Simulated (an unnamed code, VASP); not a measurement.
## InSb: VASP beside the unnamed code

```
In Sb
1.0
     5.76483    0.00000    0.00000
     0.00000    5.76483    0.00000
     0.00000    0.00000    8.86412
In Sb
3 3
Direct
  0.50000 0.00000 0.00000
  0.00000 0.50000 0.00000
  0.50000 0.50000 0.00000
  0.00000 0.00000 0.81852
  0.00000 0.00000 0.18148
  0.00000 0.00000 0.50000
```

Alike in both runs: task relaxation of cell and atoms; functional PBE; k mesh 8 × 8 × 4; occupations gaussian, width 0.1 eV; no spin polarisation.

|  | VASP | unnamed code |
| --- | --- | --- |
| version | VASP 6.6.1 | unnamed code |
| potentials or method | VASP PAW PBE potentials, release 64 (In_d, Sb) | scalar-relativistic, plane waves, PAW |
| plane-wave cutoff (eV) | 600 | 420 |
| valence electrons in the cell | 54 | 84 |

```csv
,VASP,unnamed code,unnamed code less VASP
"gap on the k mesh at the Fermi level, each at its own relaxed structure (eV)",none,none,-
relaxed volume (Å³/atom),48.61,48.59,-0.020
relaxed length of the cell vector where the two differ most in proportion (Å),8.659,8.656,-0.0028
```

A gap of «none» marks a metal or a gap that the smearing closes. VASP's potentials hold 54 valence electrons a cell and the unnamed code's 84, so a difference there can come from the potentials and not from the codes.

Neither program's run includes spin-orbit coupling.

Cost of the runs:

|  | VASP | unnamed code |
| --- | --- | --- |
| wall time | not given | 103 s |
| run on | 1 core | 1 thread |
| processor | virtual AMD Turin | Intel Xeon 6975P-C (Granite Rapids) |
| launch command | `mpirun -np 1 vasp_std > vasp.out` | `dft run input.yaml --threads 1 --pin off --max-ram 2560MiB --backend cpu --events-out ev --progress --plain --runs-dir out` |

Each run was timed once on a host shared with other jobs, which can slow it. The unnamed code's time covers its whole relaxation, of 5 steps. The unnamed code was a development build. These times show the scale of the cost.
